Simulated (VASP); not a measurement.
A run of VASP 6.6.1 is set up as follows.

File INCAR:

```
SYSTEM = Hg2O
  PREC = Accurate
  ENCUT = 600
  EDIFF = 1E-6
  ISMEAR = 0
  SIGMA = 0.15
  LREAL = .False.
  LASPH = .True.
  NELM = 120
  ALGO = Normal
  ISIF = 2
  LWAVE = .False.
  LCHARG = .False.
  GGA = PE
  NBANDS = 39
  GGA_COMPAT = .False.
```

The input KPOINTS:

```
Automatic mesh
0
Gamma
  2 2 3
  0 0 0
```

Contents of POSCAR:

```
Hg2O
1.0
    5.9070802366      0.0000000000      0.0000000000
    0.0000000000      7.9266864797      0.0000000000
    0.0000000000      0.0000000000      3.1122934471
Hg O
4 2
Direct
    0.7673611025      0.5000000000      0.5115609805
    0.2326388975      0.5000000000      0.5115609805
    0.0000000000      0.1728034783      0.5001100915
    0.0000000000      0.8271965217      0.5001100915
    0.5000000000      0.3124197489      0.5195673579
    0.5000000000      0.6875802511      0.5195673579
```

Potentials or basis: VASP PAW PBE potentials, release 64 (Hg, O).

Launch:

```sh
$ cat potpaw_PBE.64/Hg/POTCAR potpaw_PBE.64/O/POTCAR > POTCAR
$ mpirun -np 1 vasp_std > vasp.out
```

Task: Predict the band gap on the k mesh.

Result: Zero (bands 30 and 31 overlap by 0.22 eV).

Task: What does it give for the largest force?

Result: 0.235 eV/Å.

Task: Predict the pressure.

Result: 0.8 GPa.

Stress tensor (GPa, compression positive):
```
1.11 0.00 0.00
0.00 1.16 0.00
0.00 0.00 0.05
```

Caveat: the k points lie up to 0.67 Å⁻¹ apart; semilocal functionals underestimate gaps, and a narrow one can read as zero; spin-orbit coupling is left out, which moves the levels of the heavy elements.

Time and hardware: the PBE single point behind this (6 atoms in its input) took 42 s of wall time on one MPI rank of Intel Xeon 8481C. The host was shared with other jobs.
